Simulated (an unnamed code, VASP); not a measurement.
**KZn3 in VASP and in the unnamed code**

```
K Zn
1.0
     4.60361    0.00000    0.00000
     0.00000    4.60361    0.00000
     0.00000    0.00000    4.60087
K Zn
1 3
Cartesian
  0.0000 0.0000 0.0000
  0.0000 2.3018 2.3004
  2.3018 0.0000 2.3004
  2.3018 2.3018 0.0000
```

Alike in both runs: functional PBE; k mesh 4 × 4 × 4; occupations gaussian, width 0.1 eV; no spin polarisation.

The unnamed code relaxed the structure, and its values are those at the end. VASP's run is a single point on that final structure, the one shown.

|  | VASP | unnamed code |
| --- | --- | --- |
| version | VASP 6.6.1 | unnamed code |
| potentials or method | VASP PAW PBE potentials, release 64 (K_sv, Zn) | scalar-relativistic, plane waves, PAW |
| plane-wave cutoff (eV) | 520 | 420 |
| valence electrons in the cell | 45 | 45 |

|  | VASP | unnamed code | unnamed code less VASP |
| --- | --- | --- | --- |
| gap on the k mesh at the Fermi level (eV) | none | none | - |
| pressure (GPa) | 0.4 | 0.3 | -0.06 |

A gap of «none» marks a metal or a gap that the smearing closes. With one functional, cell and mesh, what is left measures potentials, basis and numerics.

Cost of the runs:

|  | VASP | unnamed code |
| --- | --- | --- |
| wall time | not given | 8 s |
| run on | 1 core | 1 thread |
| processor | AMD EPYC 9R45 (Zen 5) | Intel Xeon 6975P-C (Granite Rapids) |
| launch command | `mpirun -np 1 vasp_std > vasp.out` | `dft run input.yaml --threads 1 --pin off --max-ram 2560MiB --backend cpu --events-out ev --progress --plain --runs-dir out` |

Each time is that of a single run on a shared host, so it is rough. The unnamed code's time covers its whole relaxation, of 5 steps. The unnamed code was a development build. These times show the scale of the cost.
